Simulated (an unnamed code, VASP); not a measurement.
**B2Te in VASP and in the unnamed code**

```xyz
3
Lattice="-1.4229 1.4229 5.1191 1.4229 -1.4229 5.1191 1.4229 1.4229 -5.1191" Properties=species:S:1:pos:R:3 pbc="T T T"
B     0.0000    0.0000    7.8124
B     0.0000    0.0000    2.4259
Te    0.0000    0.0000    0.0000
```

Alike in both runs: functional PBE; k mesh 8 × 8 × 8; occupations gaussian, width 0.1 eV; no spin polarisation.

The unnamed code relaxed the structure, and its values are those at the end. VASP's run is a single point on that final structure, the one shown.

```csv
,VASP,unnamed code
version,VASP 6.6.1,unnamed code
potentials or method,"VASP PAW PBE potentials, release 64 (B, Te)","scalar-relativistic, plane waves, PAW"
plane-wave cutoff (eV),500,420
valence electrons in the cell,12,22
```

VASP gave:

| Item | Value |
| --- | --- |
| gap on the k mesh at the Fermi level (eV) | none |
| pressure (GPa) | 0.0 |
| rms of the force components (eV/Å) | 0.011 |

Q: What did the unnamed code give for the same quantities?

A: gap on the k mesh at the Fermi level (eV): none; pressure (GPa): 0.0; rms of the force components (eV/Å): 0.015.

A gap of «none» marks a metal or a gap that the smearing closes. The functional is the same, so the differences come from potentials, cutoffs and numerics. VASP's potentials hold 12 valence electrons a cell and the unnamed code's 22, so a difference there can come from the potentials and not from the codes.

The k mesh is coarse, so the values compare programs but aren't converged. Neither program's run includes spin-orbit coupling.

Run times:

- unnamed code: 56 s of wall time on 1 thread of an Intel Xeon Platinum 8259CL (Skylake/Cascade Lake), started by `dft run input.yaml --threads 1 --pin off --max-ram 2560MiB --backend cpu --events-out ev --progress --plain --runs-dir out`.

Each time is that of a single run on a shared host, so it is rough. The unnamed code's time covers its whole relaxation, of 16 steps. The unnamed code was a development build. These times show the scale of the cost.
